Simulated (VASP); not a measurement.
# Mn (P6/mmm) in VASP: notebook

The runs below take Mn through single point, with BLYP.

Program: VASP 6.6.1. These are calculated values, not measurements. Logs are shortened: lines on timing, memory, paths and dates and some standing lists are left out, and cuts for length are marked.

## 1. The cell of the first run

Symmetry: P6/mmm, No. 191, hexagonal system. Conventional cell: a = 3.947 Å, b = 3.947 Å, c = 2.489 Å, α = 90.00°, β = 90.00°, γ = 120.00°. Within 3.3 Å of Mn (site symmetry 6/mmm) lie 14 Mn at 2.49 to 2.60 Å. Within 3.0 Å of Mn (site symmetry -6m2) lie 11 Mn at 2.28 to 2.60 Å.

This isn't the form of Mn at room conditions, which is a 58-atom cubic cell.

## 2. Single point, BLYP

Contents of INCAR:

```
SYSTEM = Mn
PREC = Accurate
ENCUT = 520
EDIFF = 1E-6
ISMEAR = -1
SIGMA = 0.1
LREAL = .FALSE.
LASPH = .TRUE.
NELM = 80
ALGO = Normal
ISIF = 2
LWAVE = .FALSE.
LCHARG = .FALSE.
GGA = B5
ALDAX = 1.0
AGGAX = 1.0
AGGAC = 1.0
ALDAC = 0.0
NBANDS = 26
```

Contents of KPOINTS:

```
Automatic mesh
0
G
  9 9 13
  0 0 0
```

Contents of POSCAR:

```
Mn
1.0
    3.9472164374      0.0000000000      0.0000000000
   -1.9736082187      3.4183897090      0.0000000000
    0.0000000000      0.0000000000      2.4889000761
Mn
3
Direct
    1.0000000000      0.0000000000      0.0000000000
    0.3333333333      0.6666666667      0.5000000000
    0.6666666667      0.3333333333      0.5000000000
```

Potentials or basis: VASP PAW PBE potentials, release 64 (Mn_pv).

Launch:

```sh
$ cat potpaw_PBE.64/Mn_pv/POTCAR > POTCAR
$ mpirun -np 1 vasp_std > vasp.out
```

OUTCAR:

```text
SYSTEM = Mn
   PREC = Accurate
   ENCUT = 520
   EDIFF = 1E-6
   ISMEAR = -1
   LREAL = .FALSE.
   LASPH = .TRUE.
   NELM = 80
   ISIF = 2
   GGA = B5

 ion  position               nearest neighbor table
   1  0.000  0.000  0.000-   2 2.60   3 2.60   2 2.60   3 2.60   2 2.60   2 2.60   3 2.60   3 2.60
                             3 2.60   3 2.60   2 2.60   2 2.60
   2  0.333  0.667  0.500-   3 2.28   3 2.28   3 2.28   1 2.60   1 2.60   1 2.60   1 2.60   1 2.60
                             1 2.60
   3  0.667  0.333  0.500-   2 2.28   2 2.28   2 2.28   1 2.60   1 2.60   1 2.60   1 2.60   1 2.60
                             1 2.60

  LATTYP: Found a hexagonal cell.
 ALAT       =     3.9472164374
 C/A-ratio  =     0.6305456302

  Lattice vectors:

 A1 = (   3.9472164374,   0.0000000000,   0.0000000000)
 A2 = (  -1.9736082187,   3.4183897090,   0.0000000000)
 A3 = (   0.0000000000,   0.0000000000,   2.4889000761)

Analysis of symmetry for initial positions (statically):
=====================================================================
 Subroutine PRICEL returns:
 Original cell was already a primitive cell.

 Routine SETGRP: Setting up the symmetry group for a
 hexagonal supercell.

 Subroutine GETGRP returns: Found 24 space group operations
 (whereof 24 operations were pure point group operations)
 out of a pool of 24 trial point group operations.

The static configuration has the point symmetry D_6h.

Analysis of symmetry for dynamics (positions and initial velocities):
=====================================================================
 Subroutine PRICEL returns:
 Original cell was already a primitive cell.

 Routine SETGRP: Setting up the symmetry group for a
 hexagonal supercell.

 Subroutine GETGRP returns: Found 24 space group operations
 (whereof 24 operations were pure point group operations)
 out of a pool of 24 trial point group operations.

The dynamic configuration has the point symmetry D_6h.

 Subroutine INISYM returns: Found 24 space group operations
 (whereof 24 operations are pure point group operations),
 and found     1 'primitive' translations

----------------------------------------------------------------------------------------

                                     Primitive cell

  volume of cell :      33.5830

  direct lattice vectors                    reciprocal lattice vectors
     3.947216437  0.000000000  0.000000000     0.253343088  0.146267700  0.000000000
    -1.973608219  3.418389709  0.000000000     0.000000000  0.292535400  0.000000000
     0.000000000  0.000000000  2.488900076     0.000000000  0.000000000  0.401783908

  length of vectors
     3.947216437  3.947216437  2.488900076     0.292535400  0.292535400  0.401783908

  position of ions in fractional coordinates (direct lattice)
     0.000000000  0.000000000  0.000000000
     0.333333333  0.666666667  0.500000000
     0.666666667  0.333333333  0.500000000

  ion indices of the primitive-cell ions
   primitive index   ion index
                 1           1
                 2           2
                 3           3

----------------------------------------------------------------------------------------

 KPOINTS: Automatic mesh

Automatic generation of k-mesh.
 Grid dimensions read from file:
 generate k-points for:    9    9   13

 Generating k-lattice:

  Cartesian coordinates                     Fractional coordinates (reciprocal lattice)
     0.028149232  0.016251967  0.000000000     0.111111111 -0.000000000  0.000000000
     0.000000000  0.032503933  0.000000000     0.000000000  0.111111111  0.000000000
     0.000000000  0.000000000  0.030906454     0.000000000  0.000000000  0.076923077

  Length of vectors
     0.032503933  0.032503933  0.030906454

  Shift w.r.t. Gamma in fractional coordinates (k-lattice)
     0.000000000  0.000000000  0.000000000

 Subroutine IBZKPT returns following result:
 ===========================================

 Found     84 irreducible k-points:

 Following reciprocal coordinates:
            Coordinates               Weight
  0.000000  0.000000  0.000000      1.000000
  0.111111  0.000000  0.000000      6.000000
  0.222222  0.000000  0.000000      6.000000
  0.333333  0.000000  0.000000      6.000000
  0.444444  0.000000  0.000000      6.000000
  0.111111  0.111111  0.000000      6.000000
[... 16 lines left out ...]
  0.333333  0.222222  0.076923     24.000000
  0.333333  0.333333  0.076923      4.000000
 [... further k-points ...]
   k-points           NKPTS =     84   k-points in BZ     NKDIM =     84   number of bands    NBANDS=     26
   number of dos      NEDOS =    301   number of ions     NIONS =      3
   total plane-waves  NPLWV =  18000
   dimension x,y,z NGX =    30 NGY =   30 NGZ =   20
   dimension x,y,z NGXF=    60 NGYF=   60 NGZF=   40
   ions per type =               3
   NGX,Y,Z   is equivalent  to a cutoff of  12.64, 12.64, 13.36 a.u.
   NGXF,Y,Z  is equivalent  to a cutoff of  25.27, 25.27, 26.72 a.u.
 SYSTEM =  Mn
   PREC   = accura    normal or accurate (medium, high low for compatibility)
   ISTART =      0    job   : 0-new  1-cont  2-samecut
   ICHARG =      2    charge: 1-file 2-atom 10-const
   ISPIN  =      1    spin polarized calculation?
   LNONCOLLINEAR =      F non collinear calculations
   LSORBIT =      F    spin-orbit coupling
   LASPH  =      T    aspherical Exc in radial PAW
   ENCUT  =  520.0 eV  38.22 Ry    6.18 a.u.   7.34  7.34  4.63*2*pi/ulx,y,z
   NELM   =     80;   NELMIN=  2; NELMDL= -5     # of ELM steps
   EDIFF  = 0.1E-05   stopping-criterion for ELM
   LREAL  =      F    real-space projection
   EDIFFG = 0.1E-04   stopping-criterion for IOM
   NSW    =      0    number of steps for IOM
   IBRION =     -1    ionic relax: 0-MD 1-quasi-New 2-CG
   NFREE  =      0    steps in history (QN), initial steepest desc. (CG)
   ISIF   =      2    stress and relaxation
   ISYM   =      2    0-nonsym 1-usesym 2-fastsym
   POTIM  = 0.5000    time-step for ionic-motion
   TEBEG  =    0.0;   TEEND  =   0.0 temperature during run
   PSTRESS=    0.0 pullay stress
   NELECT =      39.0000    total number of electrons
   NUPDOWN=      -1.0000    fix difference up-down
   EMIN   =  10.00;   EMAX   =-10.00  energy-range for DOS
   EFERMI =   0.00;   METHOD = LEGACY
   ISMEAR =    -1;   SIGMA  =   0.10  broadening in eV -4-tet -1-fermi 0-gaus
   EFERMI_NEDOS =   21; number of points for ismear=-14 and -15
   IALGO  =     38    algorithm
   IMIX   =      4    mixing-type and parameters
     AMIX     =   0.40;   BMIX     =  1.00
     AMIX_MAG =   1.60;   BMIX_MAG =  1.00
  volume/ion in A,a.u.               =      11.19        75.54
  Fermi-wavevector in a.u.,A,eV,Ry     =   1.720771  3.251785 40.287563  2.961052
  Thomas-Fermi vector in A             =   2.797148
   LORBIT       =      0    0 simple, 1 ext, 2 COOP (PROOUT), +10 PAW based schemes
   GGA     = B5    functional components
   LHFCALC =     F    Hartree Fock is set to
   AEXX    =    0.0000 exact exchange contribution
   IVDW    =     0    specifies the selected vdW correction
   LEPSILON=     F    determine dielectric tensor
   LRPA    =     F    only Hartree local field effects (RPA)
 non-spin polarized calculation
  energy-cutoff  :      520.00
  volume of cell :       33.58
 maximum number of plane-waves:       933
 NGX is ok and might be reduce to    30
   NGX = 15   NGY = 15   NGZ =  9

 number of electron      38.9999963 magnetization

 Free energy of the ion-electron system (eV)
  ---------------------------------------------------
  ext. energy  EPLUGINS =         0.00000000
  ---------------------------------------------------
  free energy    TOTEN  =       -23.29463059 eV

  energy without entropy =      -23.16869558  energy(sigma->0) =      -23.23166308

 E-fermi :  10.3526     XC(G=0): -13.1762

 val. band max:       10.3512733343   @ k =   0.3333   0.1111   0.0769
 cond. band min:      10.3541086639   @ k =   0.1111   0.1111   0.2308
 fundamental gap:      0.0028353296
 Fermi energy:        10.3525959485

 k-point     1 :       0.0000    0.0000    0.0000
  band No.  band energies     occupation
      1     -37.6867      2.00000
      2     -37.6867      2.00000
      3     -37.3699      2.00000
      4     -37.3699      2.00000
      5     -37.2846      2.00000
      6     -37.1197      2.00000
[... 18 lines left out ...]
     25      12.1666      0.00000
     26      18.9548      0.00000

 k-point     2 :       0.1111    0.0000    0.0000
  band No.  band energies     occupation
      1     -37.7069      2.00000
      2     -37.6880      2.00000
      3     -37.3445      2.00000
      4     -37.3396      2.00000
      5     -37.2785      2.00000
      6     -37.1231      2.00000
[... 18 lines left out ...]
     25      12.1446      0.00000
     26      16.9226      0.00000

 k-point     3 :       0.2222    0.0000    0.0000
  band No.  band energies     occupation
      1     -37.7491      2.00000
      2     -37.6758      2.00000
      3     -37.2869      2.00000
      4     -37.2713      2.00000
      5     -37.2614      2.00000
      6     -37.1329      2.00000
[... 18 lines left out ...]
     25      12.0771      0.00000
     26      14.9590      0.00000

 k-point     4 :       0.3333    0.0000    0.0000
  band No.  band energies     occupation
      1     -37.7880      2.00000
      2     -37.6315      2.00000
      3     -37.2365      2.00000
      4     -37.2237      2.00000
      5     -37.2224      2.00000
      6     -37.2029      2.00000
[... 18 lines left out ...]
     25      11.9599      0.00000
     26      13.3804      0.00000

 k-point     5 :       0.4444    0.0000    0.0000
  band No.  band energies     occupation
      1     -37.8103      2.00000
      2     -37.5665      2.00000
      3     -37.3306      2.00000
      4     -37.2106      2.00000
      5     -37.1754      2.00000
      6     -37.1684      2.00000
[... 18 lines left out ...]
     25      11.7887      0.00000
     26      12.2826      0.00000

 k-point     6 :       0.1111    0.1111    0.0000
  band No.  band energies     occupation
      1     -37.7327      2.00000
      2     -37.6869      2.00000
      3     -37.3001      2.00000
      4     -37.2943      2.00000
      5     -37.2669      2.00000
      6     -37.1296      2.00000
[... 427 lines left out ...]
 k-point    21 :       0.4444    0.1111    0.0769
  band No.  band energies     occupation
      1     -37.7952      2.00000
      2     -37.5556      2.00000
      3     -37.3758      2.00000
      4     -37.2292      2.00000
      5     -37.1978      2.00000
      6     -37.1595      2.00000
[... 18 lines left out ...]
     25      12.0937      0.00000
     26      12.3375      0.00000

 k-point    22 :       0.2222    0.2222    0.0769
  band No.  band energies     occupation
      1     -37.7677      2.00000
      2     -37.6277      2.00000
      3     -37.3014      2.00000
      4     -37.2524      2.00000
      5     -37.1930      2.00000
      6     -37.1752      2.00000
[... 18 lines left out ...]
     25      11.9605      0.00000
     26      13.0628      0.00000

 k-point    23 :       0.3333    0.2222    0.0769
  band No.  band energies     occupation
      1     -37.7718      2.00000
      2     -37.5680      2.00000
      3     -37.4073      2.00000
      4     -37.2299      2.00000
      5     -37.1989      2.00000
      6     -37.1484      2.00000
[... 18 lines left out ...]
     25      11.9814      0.00000
     26      12.1669      0.00000

 k-point    24 :       0.3333    0.3333    0.0769
  band No.  band energies     occupation
      1     -37.7625      2.00000
      2     -37.5028      2.00000
      3     -37.5028      2.00000
      4     -37.2128      2.00000
      5     -37.2128      2.00000
      6     -37.1367      2.00000
[... 18 lines left out ...]
     25      12.0188      0.00000
     26      12.0188      0.00000

 [... further k-points ...]

------------------------ aborting loop because EDIFF is reached ----------------------------------------

  FORCE on cell =-STRESS in cart. coord.  units (eV):
  Direction    XX          YY          ZZ          XY          YZ          ZX
  --------------------------------------------------------------------------------------
  -------------------------------------------------------------------------------------
  Total        0.0462603      0.0462603      0.0291818      0.0000000      0.0000000      0.0000000
  in kB        2.2069810      2.2069810      1.3922024      0.0000000      0.0000000      0.0000000
  external PRESSURE =       1.9353881 kB  Pullay stress =       0.0000000 kB

 VOLUME and BASIS-vectors are now :
 -----------------------------------------------------------------------------
  energy-cutoff  :      520.00
  volume of cell :       33.58
      direct lattice vectors                 reciprocal lattice vectors
     3.947216437  0.000000000  0.000000000     0.253343088  0.146267700  0.000000000
    -1.973608219  3.418389709  0.000000000     0.000000000  0.292535400  0.000000000
     0.000000000  0.000000000  2.488900076     0.000000000  0.000000000  0.401783908

 POSITION                                       TOTAL-FORCE (eV/Angst)
 -----------------------------------------------------------------------------------
      0.00000      0.00000      0.00000         0.000000      0.000000      0.000000
     -0.00000      2.27893      1.24445        -0.000000     -0.000000      0.000000
      1.97361      1.13946      1.24445         0.000000      0.000000      0.000000
 -----------------------------------------------------------------------------------
    total drift:                                0.000000      0.000000      0.000000

  FREE ENERGIE OF THE ION-ELECTRON SYSTEM (eV)
  ---------------------------------------------------
  free  energy   TOTEN  =       -23.2946305877 eV

  energy  without entropy=      -23.1686955795  energy(sigma->0) =      -23.23166308
```

Run time: 42 s. Hardware: 1 thread of Intel Xeon 6975P-C (Granite Rapids), shared host; peak memory 0.18 GiB.

What came out:

- Free energy: -23.2946 eV
- Pressure: 0.2 GPa
- Band gap on the k mesh: zero (an odd number of electrons rules out a gap without spin polarisation)

Levels at points of the mesh, in eV from the Fermi level:
```tsv
k point	band 17	band 18	band 19	band 20	band 21	band 22	band 23	band 24
(0.00, 0.00, 0.00)	-1.06	-0.53	-0.53	-0.12	-0.12	-0.03	-0.03	1.81
```

Caveat: the PAW data sets were made with another functional, which shifts forces and pressure a little; the run has no spin polarisation.

## 3. Single point, BLYP (10.30 Å³/atom)

This run uses another cell than the first one, of 10.30 Å³/atom.

Contents of INCAR:

```
SYSTEM = Mn
AGGAC    = 1.0          
AGGAX    = 1.0          
ALDAC    = 0.0          
ALDAX    = 1.0          
ALGO     = Normal         ! electronic algorithm
EDIFF    = 1E-6           ! SCF threshold, eV
ENCUT    = 520            ! plane-wave cutoff, eV
GGA      = B5             ! functional
ISIF     = 2              ! what is computed and relaxed
ISMEAR   = -1             ! smearing method
LASPH    = .True.         ! aspherical terms in the spheres
LCHARG   = .False.        ! write CHGCAR
LREAL    = .False.        ! projectors in reciprocal space
LWAVE    = .False.        ! write WAVECAR
NBANDS   = 26             ! bands
NELM     = 100            ! most SCF steps
PREC     = Accurate       ! precision mode
SIGMA    = 0.1            ! smearing width, eV
```

Contents of KPOINTS:

```
k-points
0
Gamma
  10 10 14
  0 0 0
```

Contents of POSCAR:

```
Mn
1.0
    3.8390186017      0.0000000000      0.0000000000
   -1.9195093008      3.3246876346      0.0000000000
    0.0000000000      0.0000000000      2.4206764036
Mn
3
Direct
    1.0000000000      0.0000000000      0.0000000000
    0.3333333333      0.6666666667      0.5000000000
    0.6666666667      0.3333333333      0.5000000000
```

Potentials or basis: VASP PAW PBE potentials, release 64 (Mn_pv).

Launch:

```sh
$ cat potpaw_PBE.64/Mn_pv/POTCAR > POTCAR
$ mpirun -np 1 vasp_std > vasp.out
```

Run time: 46 s. Hardware: 1 thread of Intel Xeon 6975P-C (Granite Rapids), shared host; peak memory 0.19 GiB.

The run converged. Its results:

| Quantity | Value |
| --- | --- |
| Free energy | -23.1016 eV |
| Pressure | 24.9 GPa |
| Band gap on the k mesh | zero (an odd number of electrons rules out a gap without spin polarisation) |

Stress tensor (GPa, compression positive):
```
25.72  0.00  0.00
 0.00 25.72  0.00
 0.00  0.00 23.37
```

Levels at points of the mesh, in eV from the Fermi level:
| k point | band 15 | band 16 | band 17 | band 18 | band 19 | band 20 | band 21 | band 22 | band 23 | band 24 |
| --- | --- | --- | --- | --- | --- | --- | --- | --- | --- | --- |
| (0.00, 0.00, 0.00) | -2.24 | -1.79 | -1.19 | -0.61 | -0.61 | -0.15 | -0.15 | -0.04 | -0.04 | 2.05 |
| (0.50, 0.00, 0.00) | -2.48 | -1.61 | -1.17 | -1.08 | 0.02 | 0.10 | 1.27 | 1.46 | 1.49 | 1.51 |
| (0.00, 0.00, 0.50) | -2.81 | -0.77 | -0.77 | -0.64 | -0.64 | 1.45 | 1.45 | 1.87 | 1.87 | 2.48 |
| (0.50, 0.00, 0.50) | -2.11 | -1.44 | -0.75 | -0.68 | 0.12 | 0.41 | 1.20 | 1.63 | 1.81 | 2.32 |

Caveat: the cell stands under pressure; the PAW data sets were made with another functional, which shifts forces and pressure a little; the run has no spin polarisation.

(Continued in part 2 of 2.)
